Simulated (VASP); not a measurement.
# P in VASP: single point with PBEsol

Aim: the single point of P with PBEsol.

Program: VASP 6.6.1. These are calculated values, not measurements. Logs are shortened: lines on timing, memory, paths and dates and some standing lists are left out, and cuts for length are marked.

**1. The cell of the first run**

The cell holds a slab with vacuum, 8 atoms: a = 5.545 Å, b = 5.545 Å, c = 23.726 Å, α = 90.00°, β = 90.00°, γ = 108.69°.

**2. Single point, PBEsol**

Contents of INCAR:

```
PREC = Accurate
ENCUT = 400
EDIFF = 1E-6
ISMEAR = 0
SIGMA = 0.04
LREAL = F
LASPH = T
NELM = 120
ALGO = Normal
ISIF = 2
LWAVE = F
LCHARG = F
LDIPOL = T
IDIPOL = 3
DIPOL = 0.5 0.5 0.618
GGA = PS
NBANDS = 30
GGA_COMPAT = F
NELMDL = -8
```

Contents of KPOINTS:

```
regular mesh
0
Gamma
  6 6 1
```

Contents of POSCAR:

```
P
1.0
   -3.2320791009      4.5053223831      0.0000000000
   -3.2320791009     -4.5053223831      0.0000000000
    0.0000000000      0.0000000000     23.7257144970
P
8
Direct
    0.5437527219      0.4562472781      0.5726049701
    0.0437527219      0.9562472781      0.5726049701
    0.4562472781      0.0437527219      0.5726049701
    0.9562472781      0.5437527219      0.5726049701
    0.5432614641      0.9567385359      0.6628880491
    0.0432614641      0.4567385359      0.6628880491
    0.9567385359      0.0432614641      0.6628880491
    0.4567385359      0.5432614641      0.6628880491
```

Potentials or basis: VASP PAW PBE potentials, release 64 (P).

Started as:

```bash
$ cat potpaw_PBE.64/P/POTCAR > POTCAR
$ mpirun -np 1 vasp_std > vasp.out
```

OUTCAR:

```text
PREC = Accurate
   ENCUT = 400
   EDIFF = 1E-6
   ISMEAR = 0
   LREAL = F
   LASPH = T
   NELM = 120
   ISIF = 2
   GGA = PS
   NELMDL = -8

 ion  position               nearest neighbor table
   1  0.544  0.456  0.573-   3 2.18   4 2.18   8 2.28
   2  0.044  0.956  0.573-   3 2.18   4 2.18   7 2.28
   3  0.456  0.044  0.573-   1 2.18   2 2.18   5 2.28
   4  0.956  0.544  0.573-   1 2.18   2 2.18   6 2.28
   5  0.543  0.957  0.663-   7 2.19   8 2.19   3 2.28
   6  0.043  0.457  0.663-   7 2.19   8 2.19   4 2.28
   7  0.957  0.043  0.663-   5 2.19   6 2.19   2 2.28
   8  0.457  0.543  0.663-   5 2.19   6 2.19   1 2.28

  LATTYP: Found a base centered orthorhombic cell.
 ALAT       =     6.4641582018
 B/A-ratio  =     1.3939393939
 C/A-ratio  =     3.6703486759

  Lattice vectors:

 A1 = (  -3.2320791009,   4.5053223831,   0.0000000000)
 A2 = (  -3.2320791009,  -4.5053223831,   0.0000000000)
 A3 = (   0.0000000000,   0.0000000000,  23.7257144970)

Analysis of symmetry for initial positions (statically):
=====================================================================
 Subroutine PRICEL returns following result:

  LATTYP: Found a simple orthorhombic cell.
 ALAT       =     3.2320791009
 B/A-ratio  =     1.3939393939
 C/A-ratio  =     7.3406973519

  Lattice vectors:

 A1 = (  -3.2320791009,   0.0000000000,   0.0000000000)
 A2 = (   0.0000000000,  -4.5053223831,   0.0000000000)
 A3 = (   0.0000000000,   0.0000000000,  23.7257144970)

   2 primitive cells build up your supercell.

 Routine SETGRP: Setting up the symmetry group for a
 base centered orthorhombic supercell.

 Subroutine GETGRP returns: Found  4 space group operations
 (whereof  2 operations were pure point group operations)
 out of a pool of  8 trial point group operations.

The static configuration has the point symmetry C_1h.
 The point group associated with its full space group is C_2v.

Analysis of symmetry for dynamics (positions and initial velocities):
=====================================================================
 Subroutine PRICEL returns following result:

  LATTYP: Found a simple orthorhombic cell.
 ALAT       =     3.2320791009
 B/A-ratio  =     1.3939393939
 C/A-ratio  =     7.3406973519

  Lattice vectors:

 A1 = (  -3.2320791009,   0.0000000000,   0.0000000000)
 A2 = (   0.0000000000,  -4.5053223831,   0.0000000000)
 A3 = (   0.0000000000,   0.0000000000,  23.7257144970)

   2 primitive cells build up your supercell.

 Routine SETGRP: Setting up the symmetry group for a
 base centered orthorhombic supercell.

 Subroutine GETGRP returns: Found  4 space group operations
 (whereof  2 operations were pure point group operations)
 out of a pool of  8 trial point group operations.

The dynamic configuration has the point symmetry C_1h.
 The point group associated with its full space group is C_2v.

 Subroutine INISYM returns: Found  4 space group operations
 (whereof  2 operations are pure point group operations),
 and found     2 'primitive' translations

----------------------------------------------------------------------------------------

                                     Primitive cell

  volume of cell :     345.4834

  direct lattice vectors                    reciprocal lattice vectors
    -3.232079101  0.000000000  0.000000000    -0.309398368  0.000000000  0.000000000
     0.000000000 -4.505322383  0.000000000     0.000000000 -0.221959699  0.000000000
     0.000000000  0.000000000 23.725714497     0.000000000  0.000000000  0.042148362

  length of vectors
     3.232079101  4.505322383 23.725714497     0.309398368  0.221959699  0.042148362

  position of ions in fractional coordinates (direct lattice)
     1.000000000  0.912494556  0.572604970
     0.500000000  0.587505444  0.572604970
     0.500000000  0.413477072  0.662888049
     1.000000000  0.086522928  0.662888049

  ion indices of the primitive-cell ions
   primitive index   ion index
                 1           1
                 2           3
                 3           5
                 4           8

----------------------------------------------------------------------------------------

 KPOINTS: regular mesh

Automatic generation of k-mesh.
 Grid dimensions read from file:
 generate k-points for:    6    6    1

 Generating k-lattice:

  Cartesian coordinates                     Fractional coordinates (reciprocal lattice)
    -0.025783197  0.018496642  0.000000000     0.166666667  0.000000000  0.000000000
    -0.025783197 -0.018496642  0.000000000     0.000000000  0.166666667  0.000000000
     0.000000000  0.000000000  0.042148362     0.000000000  0.000000000  1.000000000

  Length of vectors
     0.031731672  0.031731672  0.042148362

  Shift w.r.t. Gamma in fractional coordinates (k-lattice)
     0.000000000  0.000000000  0.000000000

 Subroutine IBZKPT returns following result:
 ===========================================

 Found     13 irreducible k-points:

 Following reciprocal coordinates:
            Coordinates               Weight
  0.000000  0.000000  0.000000      1.000000
  0.166667 -0.000000  0.000000      4.000000
  0.333333  0.000000  0.000000      4.000000
  0.500000  0.000000  0.000000      2.000000
  0.166667  0.166667  0.000000      2.000000
  0.333333  0.166667  0.000000      4.000000
  0.500000  0.166667  0.000000      4.000000
 -0.333333  0.166667  0.000000      4.000000
 -0.166667  0.166667  0.000000      2.000000
  0.333333  0.333333  0.000000      2.000000
  0.500000  0.333333  0.000000      4.000000
 -0.333333  0.333333  0.000000      2.000000
  0.500000  0.500000  0.000000      1.000000
   k-points           NKPTS =     13   k-points in BZ     NKDIM =     13   number of bands    NBANDS=     30
   number of dos      NEDOS =    301   number of ions     NIONS =      8
   total plane-waves  NPLWV = 207360
   dimension x,y,z NGX =    36 NGY =   36 NGZ =  160
   dimension x,y,z NGXF=    72 NGYF=   72 NGZF=  320
   ions per type =               8
   NGX,Y,Z   is equivalent  to a cutoff of  10.79, 10.79, 11.21 a.u.
   NGXF,Y,Z  is equivalent  to a cutoff of  21.59, 21.59, 22.42 a.u.
 SYSTEM =  unknown system
   PREC   = accura    normal or accurate (medium, high low for compatibility)
   ISTART =      0    job   : 0-new  1-cont  2-samecut
   ICHARG =      2    charge: 1-file 2-atom 10-const
   ISPIN  =      1    spin polarized calculation?
   LNONCOLLINEAR =      F non collinear calculations
   LSORBIT =      F    spin-orbit coupling
   LASPH  =      T    aspherical Exc in radial PAW
   ENCUT  =  400.0 eV  29.40 Ry    5.42 a.u.   9.04  9.04 38.69*2*pi/ulx,y,z
   NELM   =    120;   NELMIN=  2; NELMDL= -8     # of ELM steps
   EDIFF  = 0.1E-05   stopping-criterion for ELM
   LREAL  =      F    real-space projection
   EDIFFG = 0.1E-04   stopping-criterion for IOM
   NSW    =      0    number of steps for IOM
   IBRION =     -1    ionic relax: 0-MD 1-quasi-New 2-CG
   NFREE  =      0    steps in history (QN), initial steepest desc. (CG)
   ISIF   =      2    stress and relaxation
   ISYM   =      2    0-nonsym 1-usesym 2-fastsym
   POTIM  = 0.5000    time-step for ionic-motion
   TEBEG  =    0.0;   TEEND  =   0.0 temperature during run
   PSTRESS=    0.0 pullay stress
   NELECT =      40.0000    total number of electrons
   NUPDOWN=      -1.0000    fix difference up-down
   EMIN   =  10.00;   EMAX   =-10.00  energy-range for DOS
   EFERMI =   0.00;   METHOD = LEGACY
   ISMEAR =     0;   SIGMA  =   0.04  broadening in eV -4-tet -1-fermi 0-gaus
   EFERMI_NEDOS =   21; number of points for ismear=-14 and -15
   IALGO  =     38    algorithm
   IMIX   =      4    mixing-type and parameters
     AMIX     =   0.40;   BMIX     =  1.00
     AMIX_MAG =   1.60;   BMIX_MAG =  1.00
  volume/ion in A,a.u.               =      86.37       582.86
  Fermi-wavevector in a.u.,A,eV,Ry     =   0.633299  1.196762  5.456864  0.401068
  Thomas-Fermi vector in A             =   1.696909
   LORBIT       =      0    0 simple, 1 ext, 2 COOP (PROOUT), +10 PAW based schemes
   GGA     = PS    functional components
   LHFCALC =     F    Hartree Fock is set to
   AEXX    =    0.0000 exact exchange contribution
   IVDW    =     0    specifies the selected vdW correction
   LEPSILON=     F    determine dielectric tensor
   LRPA    =     F    only Hartree local field effects (RPA)
 non-spin polarized calculation
 Gauss-broadening in eV      SIGMA  =   0.04
  energy-cutoff  :      400.00
  volume of cell :      690.97
 maximum number of plane-waves:     12608
   NGX = 19   NGY = 19   NGZ = 77

 dipolmoment           0.000000      0.000000      0.000014 electrons x Angstroem

 number of electron      39.9999992 magnetization

 dipolmoment           0.000000      0.000000     -0.000190 electrons x Angstroem

 Free energy of the ion-electron system (eV)
  ---------------------------------------------------
  ext. energy  EPLUGINS =         0.00000000
  ---------------------------------------------------
  free energy    TOTEN  =       -45.63313295 eV

  energy without entropy =      -45.63313295  energy(sigma->0) =      -45.63313295

 E-fermi :  -2.2812     XC(G=0):  -2.6408

 val. band max:       -2.5031262957   @ k =   0.0000   0.0000   0.0000
 cond. band min:      -2.0407285889   @ k =   0.0000   0.0000   0.0000
 fundamental gap:      0.4623977068
 Fermi energy:        -2.2811859709

 k-point     1 :       0.0000    0.0000    0.0000
  band No.  band energies     occupation
      1     -17.7657      2.00000
      2     -15.3731      2.00000
      3     -14.3311      2.00000
      4     -14.3311      2.00000
      5     -12.5457      2.00000
      6     -12.5457      2.00000
[... 22 lines left out ...]
     29       1.7922      0.00000
     30       1.9883      0.00000
[... 365 lines left out ...]
  band No.  band energies     occupation
      1     -16.6404      2.00000
      2     -16.6018      2.00000
      3     -14.7535      2.00000
      4     -14.7535      2.00000
      5     -12.1858      2.00000
      6     -12.1858      2.00000
[... 22 lines left out ...]
     29       0.9432      0.00000
     30       0.9551      0.00000

------------------------ aborting loop because EDIFF is reached ----------------------------------------

 vacuum level on the upper side and lower side of the slab       (xc-potential included)        -0.058        -0.053

  FORCE on cell =-STRESS in cart. coord.  units (eV):
  Direction    XX          YY          ZZ          XY          YZ          ZX
  --------------------------------------------------------------------------------------
  -------------------------------------------------------------------------------------
  Total        2.9180844      1.0653474     -2.3118915      0.0000000      0.0000000      0.0000000
  in kB        6.7663004      2.4702715     -5.3606923      0.0000000      0.0000000      0.0000000
  external PRESSURE =       1.2919599 kB  Pullay stress =       0.0000000 kB

 VOLUME and BASIS-vectors are now :
 -----------------------------------------------------------------------------
  energy-cutoff  :      400.00
  volume of cell :      690.97
      direct lattice vectors                 reciprocal lattice vectors
    -3.232079101  4.505322383  0.000000000    -0.154699184  0.110979849  0.000000000
    -3.232079101 -4.505322383  0.000000000    -0.154699184 -0.110979849  0.000000000
     0.000000000  0.000000000 23.725714497     0.000000000  0.000000000  0.042148362

 POSITION                                       TOTAL-FORCE (eV/Angst)
 -----------------------------------------------------------------------------------
     -3.23208      0.39424     13.58546         0.000000     -0.382296      0.268003
     -3.23208     -4.11108     13.58546         0.000000     -0.382296      0.268003
     -1.61604      1.85842     13.58546         0.000000      0.382296      0.268003
     -4.84812      1.85842     13.58546         0.000000      0.382296      0.268003
     -4.84812     -1.86285     15.72749         0.000000     -0.263082     -0.268003
     -1.61604     -1.86285     15.72749         0.000000     -0.263082     -0.268003
     -3.23208      4.11551     15.72749         0.000000      0.263082     -0.268003
     -3.23208     -0.38981     15.72749         0.000000      0.263082     -0.268003
 -----------------------------------------------------------------------------------
    total drift:                                0.000000     -0.000000     -0.000692

  FREE ENERGIE OF THE ION-ELECTRON SYSTEM (eV)
  ---------------------------------------------------
  free  energy   TOTEN  =       -45.6331329519 eV

  energy  without entropy=      -45.6331329519  energy(sigma->0) =      -45.63313295

 vacuum level on the upper side and lower side of the slab         2.346         2.348
```

Run time: 4.6 min. Hardware: 1 thread of Intel Xeon 8481C, shared host; peak memory 0.54 GiB.

Results:

| Quantity | Value |
| --- | --- |
| Free energy | -45.6331 eV |
| Largest force | 0.467 eV/Å |
| Band gap on the k mesh | 0.46 eV |

Forces in eV/Å, atoms in the order of the input:
```
P    0.000 -0.382  0.268
P    0.000 -0.382  0.268
P    0.000  0.382  0.268
P    0.000  0.382  0.268
P    0.000 -0.263 -0.268
P    0.000 -0.263 -0.268
P    0.000  0.263 -0.268
P    0.000  0.263 -0.268
```

Levels at points of the mesh, in eV from the valence-band top:
| k point | band 16 | band 17 | band 18 | band 19 | band 20 | band 21 | band 22 | band 23 | band 24 | band 25 |
| --- | --- | --- | --- | --- | --- | --- | --- | --- | --- | --- |
| (0.00, 0.00, 0.00) | -2.00 | -1.77 | -1.29 | -1.29 | 0.00 | 0.46 | 1.67 | 2.14 | 2.14 | 2.86 |
| (0.50, 0.00, 0.00) | -2.68 | -1.67 | -1.67 | -1.32 | -1.32 | 2.05 | 2.05 | 2.33 | 2.33 | 2.35 |
| (0.50, 0.50, 0.00) | -2.46 | -2.09 | -2.09 | -1.08 | -1.08 | 1.11 | 1.11 | 1.96 | 1.96 | 2.20 |

Caveat: the PAW data sets were made with another functional, which shifts forces and pressure a little.
